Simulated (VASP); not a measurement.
Here is a VASP 6.6.1 calculation.

INCAR

```
PREC = Accurate ; ENCUT = 520
EDIFF = 1E-6 ; ISMEAR = -1
SIGMA = 0.1 ; LREAL = Auto
LASPH = True ; NELM = 100
ALGO = Normal ; ISIF = 2
LWAVE = False ; LCHARG = False
GGA = PE ; IVDW = 12
NBANDS = 70
```

File KPOINTS:

```
regular mesh
0
Gamma
  2 2 2
```

POSCAR

```
Al32H
1.0
    8.1000000000      0.0000000000      0.0000000000
    0.0000000000      8.1000000000      0.0000000000
    0.0000000000      0.0000000000      8.1000000000
Al H
32 1
Direct
    0.4990000000     -0.0095555556     -0.0153086420
    0.7212345679      0.2821358025      0.0009753086
    0.7317901235     -0.0064938272      0.2492839506
   -0.0083209877      0.0172839506     -0.0058395062
    0.2693086420      0.2460617284      0.0219012346
    0.4701728395      0.5082098765     -0.0142222222
    0.7202962963      0.7437160494     -0.0178641975
    0.2603086420      0.0418641975      0.2340987654
    0.4786419753      0.2586172840      0.2586913580
    0.7524074074      0.5281111111      0.2729629630
    0.4425432099     -0.0247037037      0.5347530864
    0.7392592593      0.2208641975      0.5082222222
    0.7359259259      0.0512345679      0.7927407407
   -0.0556543210      0.5050740741      0.0102716049
    0.2434938272      0.7570617284     -0.0044567901
    0.0165925926      0.2570987654      0.2235925926
    0.2623209877      0.5170740741      0.2421604938
    0.4686543210      0.7709629630      0.2128271605
   -0.0122222222      0.0159259259      0.5096172840
    0.2454938272      0.2459135802      0.4854074074
    0.4678395062      0.4695802469      0.4987777778
    0.7619876543      0.8035432099      0.5531728395
    0.2085679012     -0.0124691358      0.7240246914
    0.4649876543      0.2432469136      0.7381481481
    0.7296296296      0.5125555556      0.7289012346
   -0.0035185185      0.7269135802      0.2869753086
    0.0039876543      0.5203580247      0.5184691358
    0.2381111111      0.7453827160      0.4726790123
   -0.0204691358      0.2856049383      0.7278518519
    0.2433580247      0.4916913580      0.7620246914
    0.4790987654      0.7377654321      0.7438024691
    0.0033333333      0.7586419753      0.7949012346
    0.6218518519      0.6440493827      0.3796913580
```

Potentials or basis: VASP PAW PBE potentials, release 64 (Al, H).

Run with:

```sh
$ cat potpaw_PBE.64/Al/POTCAR potpaw_PBE.64/H/POTCAR > POTCAR
$ mpirun -np 1 vasp_std > vasp.out
```

**Question.** What does it give for the dispersion energy per atom?

**Answer.** -0.329 eV.

**Question.** Estimate the pressure.

**Answer.** 2.0 GPa.

Forces in eV/Å, atoms in the order of the input:
```
Al  -0.917  0.686 -0.017
Al  -0.353 -0.158  0.698
Al   0.198  0.262 -0.027
Al   0.103  0.040  0.582
Al  -0.492  0.967 -2.340
Al   0.834 -0.286  0.417
Al   0.318  0.325  0.272
Al  -0.714 -2.650  0.999
Al   1.979  0.137 -0.255
Al  -0.393 -1.164 -0.152
Al   2.010  0.714 -1.504
Al  -0.725  0.794 -0.629
Al   0.443 -0.983 -1.148
Al   1.376  0.340 -0.374
Al  -0.521  0.200  0.059
Al  -1.002  0.286  0.868
Al  -0.770 -0.522 -0.247
Al   0.711 -0.286  1.389
Al   0.302  0.112 -0.969
Al  -1.116  0.023  0.586
Al   0.778  1.278  0.453
Al  -0.792 -0.603 -0.245
Al   0.503  0.777  1.603
Al   0.325 -0.108  0.546
Al  -0.115 -0.304  0.010
Al  -0.392  1.384 -1.566
Al  -0.347 -0.475  0.029
Al   0.688  0.002  0.935
Al   0.406 -0.767  0.938
Al  -0.680  0.328 -0.255
Al  -0.112 -0.038 -0.140
Al  -0.885 -0.760 -0.934
H   -0.648  0.450  0.416
```

Caveat: the k points lie up to 0.39 Å⁻¹ apart, too coarse for converged energies and pressures of a metal; the atoms stand as in a frame of molecular dynamics.

The PBE+D3(BJ) single point behind this (33 atoms in its input) took 3.5 min of wall time on one MPI rank of Intel Xeon 6975P-C (Granite Rapids). The host was shared with other jobs, which can slow a run.
